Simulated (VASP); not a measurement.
InO2, 3 atoms in the cell. Symmetry: R-3m, No. 166, trigonal system. Conventional cell: a = 3.119 Å, b = 3.119 Å, c = 14.129 Å, α = 90.00°, β = 90.00°, γ = 120.00°. In (site symmetry -3m) has 6 O at 2.15 Å within 2.8 Å. O (site symmetry 3m) has 3 In at 2.15 Å within 2.8 Å. 

| Item | Value |
| --- | --- |
| Program | VASP 6.6.1 |
| Task | relaxation of cell and atoms |
| Functional | r2SCAN |
| Potentials or basis | VASP PAW PBE potentials, release 64 (In_d, O) |
| Cutoff | 660 eV |
| k mesh | 6 × 6 × 6 |
| Occupations | gaussian, width 0.1 eV |
| Spin | collinear spin, ferromagnetic start |
| Starting moments | [0.0, 0.54, 0.54] μB |
| Dipole correction | no |
| Further INCAR settings | ALGO = Normal; EDIFF = 1e-07; IBRION = 2; EDIFFG = -0.04; NSW = 90; ISIF = 3 |

Potentials or basis: VASP PAW PBE potentials, release 64 (In_d, O).

The run is started by

```bash
$ cat potpaw_PBE.64/In_d/POTCAR potpaw_PBE.64/O/POTCAR > POTCAR
$ cp INCAR.step1 INCAR
$ mpirun -np 1 vasp_std > vasp.out
$ cp INCAR.step2 INCAR
$ mpirun -np 1 vasp_std > vasp.out
```

Hardware: 1 thread of Intel(R) Xeon(R) 6975P-C (Granite Rapids), with other jobs on the host.

Problem. How long does it take, and how much memory?

Solution. Wall time 98 min on 1 thread of Intel(R) Xeon(R) 6975P-C (Granite Rapids), on a shared host, peak memory 0.43 GiB. Counts: k points 32, ion steps 25.
